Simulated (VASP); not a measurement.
# Sn (Fd-3m) in VASP: settings compared, part 2 of 2

VASP 6.6.1.

### Step 4. Electric field gradients, PBEsol

INCAR

```
SYSTEM = Sn
ALGO     = Normal         ! electronic algorithm
EDIFF    = 1E-8           ! SCF threshold, eV
ENCUT    = 400            ! plane-wave cutoff, eV
GGA      = PS             ! functional
GGA_COMPAT= .False.      
ISIF     = 2              ! what is computed and relaxed
ISMEAR   = -1             ! smearing method
LASPH    = .True.         ! aspherical terms in the spheres
LCHARG   = .False.        ! write CHGCAR
LEFG     = .True.       
LREAL    = .False.        ! projectors in reciprocal space
LWAVE    = .False.        ! write WAVECAR
NBANDS   = 21             ! bands
NELM     = 120            ! most SCF steps
PREC     = Accurate       ! precision mode
SIGMA    = 0.05           ! smearing width, eV
```

KPOINTS

```
k-points
0
Gamma
  4 4 4
  0 0 0
```

POSCAR

```
Sn
1.0
    0.0000000000      3.2333428000      3.2333428000
    3.2333428000      0.0000000000      3.2333428000
    3.2333428000      3.2333428000      0.0000000000
Sn
2
Direct
    0.0000000000      0.0000000000      0.0000000000
    0.2500000000      0.2500000000      0.2500000000
```

Potentials or basis: VASP PAW PBE potentials, release 64 (Sn_d).

Launch:

```bash
> cat potpaw_PBE.64/Sn_d/POTCAR > POTCAR
> mpirun -np 1 vasp_std > vasp.out
```

OUTCAR:

```text
SYSTEM = Sn
   EDIFF = 1E-8
   ENCUT = 400
   GGA = PS
   ISIF = 2
   ISMEAR = -1
   LASPH = .True.
   LREAL = .False.
   NELM = 120
   PREC = Accurate

 ion  position               nearest neighbor table
   1  0.000  0.000  0.000-   2 2.80   2 2.80   2 2.80   2 2.80
   2  0.250  0.250  0.250-   1 2.80   1 2.80   1 2.80   1 2.80

  LATTYP: Found a face centered cubic cell.
 ALAT       =     6.4666856000

  Lattice vectors:

 A1 = (   0.0000000000,   3.2333428000,   3.2333428000)
 A2 = (   3.2333428000,   0.0000000000,   3.2333428000)
 A3 = (   3.2333428000,   3.2333428000,   0.0000000000)

Analysis of symmetry for initial positions (statically):
=====================================================================
 Subroutine PRICEL returns:
 Original cell was already a primitive cell.

 Routine SETGRP: Setting up the symmetry group for a
 face centered cubic supercell.

 Subroutine GETGRP returns: Found 48 space group operations
[... 362 lines left out ...]
  volume of cell :       67.61
      direct lattice vectors                 reciprocal lattice vectors
     0.000000000  3.233342800  3.233342800    -0.154638723  0.154638723  0.154638723
     3.233342800  0.000000000  3.233342800     0.154638723 -0.154638723  0.154638723
     3.233342800  3.233342800  0.000000000     0.154638723  0.154638723 -0.154638723

 POSITION                                       TOTAL-FORCE (eV/Angst)
 -----------------------------------------------------------------------------------
      0.00000      0.00000      0.00000        -0.000000     -0.000000     -0.000000
      1.61667      1.61667      1.61667         0.000000      0.000000      0.000000
 -----------------------------------------------------------------------------------
    total drift:                                0.000000     -0.000000      0.000000

  FREE ENERGIE OF THE ION-ELECTRON SYSTEM (eV)
  ---------------------------------------------------
  free  energy   TOTEN  =        -8.2554152045 eV

  energy  without entropy=       -8.2500236447  energy(sigma->0) =       -8.25271942

 Electric field gradients (V/A^2)
---------------------------------------------------------------------
 ion       V_xx      V_yy      V_zz      V_xy      V_xz      V_yz
---------------------------------------------------------------------
   1      -0.000     0.000    -0.000     0.001     0.001     0.001
   2      -0.000     0.000    -0.000     0.001     0.001     0.001
---------------------------------------------------------------------

 Electric field gradients after diagonalization (V/A^2)
 (convention: |V_zz| > |V_xx| > |V_yy|)
----------------------------------------------------------------------
 ion       V_xx      V_yy      V_zz     asymmetry (V_yy - V_xx)/ V_zz
----------------------------------------------------------------------
   1      -0.001    -0.001     0.003       0.000
   2      -0.001    -0.001     0.003       0.000
----------------------------------------------------------------------

           NMR quadrupolar parameters

 Cq : quadrupolar parameter    Cq=e*Q*V_zz/h
 eta: asymmetry parameters     (V_yy - V_xx)/ V_zz
 Q  : nuclear electric quadrupole moment in mb (millibarn)
----------------------------------------------------------------------
 ion       Cq(MHz)       eta       Q (mb)
----------------------------------------------------------------------
   1       0.000       0.000       1.000
   2       0.000       0.000       1.000
----------------------------------------------------------------------
```

Wall time 9.2 s (1 thread of Intel Xeon 8481C, shared host); peak memory 0.16 GiB.

What came out:

- Free energy: -8.2554 eV
- Pressure: 2.2 GPa
- Band gap on the k mesh: zero (bands 14 and 15 overlap by 0.13 eV)
- Largest electric field gradient by atom: under 0.05 V/Å² on every atom

Levels at points of the mesh, in eV from the Fermi level:
| k point | band 10 | band 11 | band 12 | band 13 | band 14 | band 15 | band 16 | band 17 | band 18 | band 19 |
| --- | --- | --- | --- | --- | --- | --- | --- | --- | --- | --- |
| (0.00, 0.00, 0.00) | -21.16 | -10.65 | -0.56 | 0.14 | 0.14 | 0.14 | 2.19 | 2.19 | 2.19 | 4.92 |
| (0.50, 0.00, 0.00) | -21.11 | -9.00 | -6.31 | -1.09 | -1.09 | 0.01 | 3.26 | 3.26 | 5.56 | 8.51 |
| (0.50, 0.50, 0.00) | -21.09 | -7.52 | -7.52 | -2.46 | -2.46 | 0.79 | 0.79 | 7.82 | 7.82 | 9.37 |

Caveat: the k points lie up to 0.42 Å⁻¹ apart; the PAW data sets were made with another functional, which shifts forces and pressure a little; spin-orbit coupling is left out, which moves the levels of the heavy elements.

### Step 5. Electric field gradients, r2SCAN

POSCAR is that of step 4.

INCAR.step1

```
SYSTEM = Sn
ALGO = Normal ; EDIFF = 1E-5
ENCUT = 440 ; GGA = PE
GGA_COMPAT = .False. ; ISMEAR = -1
LASPH = .True. ; LCHARG = .False.
LREAL = .False. ; LWAVE = .True.
NBANDS = 21 ; NELM = 120
PREC = Accurate ; SIGMA = 0.05
```

INCAR.step2

```
SYSTEM = Sn
ALGO = Normal ; EDIFF = 1E-8
ENCUT = 440 ; GGA_COMPAT = .False.
ISIF = 2 ; ISMEAR = -1
ISTART = 1 ; LASPH = .True.
LCHARG = .False. ; LEFG = .True.
LMIXTAU = .True. ; LREAL = .False.
LWAVE = .False. ; METAGGA = R2SCAN
NBANDS = 21 ; NELM = 120
PREC = Accurate ; SIGMA = 0.05
```

KPOINTS

```
k-points
0
Gamma
  9 9 9
  0 0 0
```

Potentials or basis: VASP PAW PBE potentials, release 64 (Sn_d).

Launch:

```bash
> cat potpaw_PBE.64/Sn_d/POTCAR > POTCAR
> cp INCAR.step1 INCAR
> mpirun -np 1 vasp_std > vasp.out
> cp INCAR.step2 INCAR
> mpirun -np 1 vasp_std > vasp.out
```

OUTCAR:

```text
SYSTEM = Sn
   EDIFF = 1E-8
   ENCUT = 440
   ISIF = 2
   ISMEAR = -1
   ISTART = 1
   LASPH = .True.
   LREAL = .False.
   METAGGA = R2SCAN
   NELM = 120
   PREC = Accurate

 ion  position               nearest neighbor table
   1  0.000  0.000  0.000-   2 2.80   2 2.80   2 2.80   2 2.80
   2  0.250  0.250  0.250-   1 2.80   1 2.80   1 2.80   1 2.80

  LATTYP: Found a face centered cubic cell.
 ALAT       =     6.4666856000

  Lattice vectors:

 A1 = (   0.0000000000,   3.2333428000,   3.2333428000)
 A2 = (   3.2333428000,   0.0000000000,   3.2333428000)
[... 790 lines left out ...]
  free  energy   TOTEN  =       -49.4692929531 eV

  energy  without entropy=      -49.4687295790  energy(sigma->0) =      -49.46901127

 Electric field gradients (V/A^2)
---------------------------------------------------------------------
 ion       V_xx      V_yy      V_zz      V_xy      V_xz      V_yz
---------------------------------------------------------------------
   1       0.000     0.000     0.000    -0.001    -0.001    -0.001
   2       0.000     0.000     0.000    -0.001    -0.001    -0.001
---------------------------------------------------------------------

 Electric field gradients after diagonalization (V/A^2)
 (convention: |V_zz| > |V_xx| > |V_yy|)
----------------------------------------------------------------------
 ion       V_xx      V_yy      V_zz     asymmetry (V_yy - V_xx)/ V_zz
----------------------------------------------------------------------
   1       0.001     0.001    -0.002       0.000
   2       0.001     0.001    -0.002       0.000
----------------------------------------------------------------------

           NMR quadrupolar parameters

 Cq : quadrupolar parameter    Cq=e*Q*V_zz/h
 eta: asymmetry parameters     (V_yy - V_xx)/ V_zz
 Q  : nuclear electric quadrupole moment in mb (millibarn)
----------------------------------------------------------------------
 ion       Cq(MHz)       eta       Q (mb)
----------------------------------------------------------------------
   1      -0.000       0.000       1.000
   2      -0.000       0.000       1.000
----------------------------------------------------------------------
```

Wall time 1.8 min (1 thread of Intel Xeon (Emerald Rapids), shared host); peak memory 0.2 GiB.

What came out:

* Free energy: -49.4693 eV
* Pressure: 2.3 GPa
* Band gap on the k mesh: zero (filled and empty bands touch)
* Largest electric field gradient by atom: under 0.05 V/Å² on every atom

Levels at points of the mesh, in eV from the Fermi level:
| k point | band 10 | band 11 | band 12 | band 13 | band 14 | band 15 | band 16 | band 17 | band 18 | band 19 |
| --- | --- | --- | --- | --- | --- | --- | --- | --- | --- | --- |
| (0.00, 0.00, 0.00) | -22.03 | -11.23 | -0.30 | -0.02 | -0.02 | -0.02 | 2.20 | 2.20 | 2.20 | 5.39 |

Caveat: the PAW data sets were made with another functional, which shifts forces and pressure a little; spin-orbit coupling is left out, which moves the levels of the heavy elements.

### Step 6. Summary

```tsv
level	potentials or basis	k mesh	cutoff (eV)	gap on the mesh (eV)	pressure (GPa)
LDA	VASP PAW LDA potentials, release 64 (Sn_d)	9 × 9 × 9	400	none	0.2
PBEsol	VASP PAW PBE potentials, release 64 (Sn_d)	9 × 9 × 9	400	none	1.5
PBEsol	VASP PAW PBE potentials, release 64 (Sn_d)	4 × 4 × 4	400	none	2.2
r2SCAN	VASP PAW PBE potentials, release 64 (Sn_d)	9 × 9 × 9	440	none	2.3
```

Alike in all rows: task electric field gradients; no spin polarisation; cell as given; smearing fermi-dirac 0.05 eV.

Caveats: some runs use coarse meshes; spin-orbit coupling is left out, which moves the levels of the heavy elements; the PAW data sets were made with another functional, which shifts forces and pressure a little (at least some runs).

Absolute energies hang on the potentials; compare differences alone.
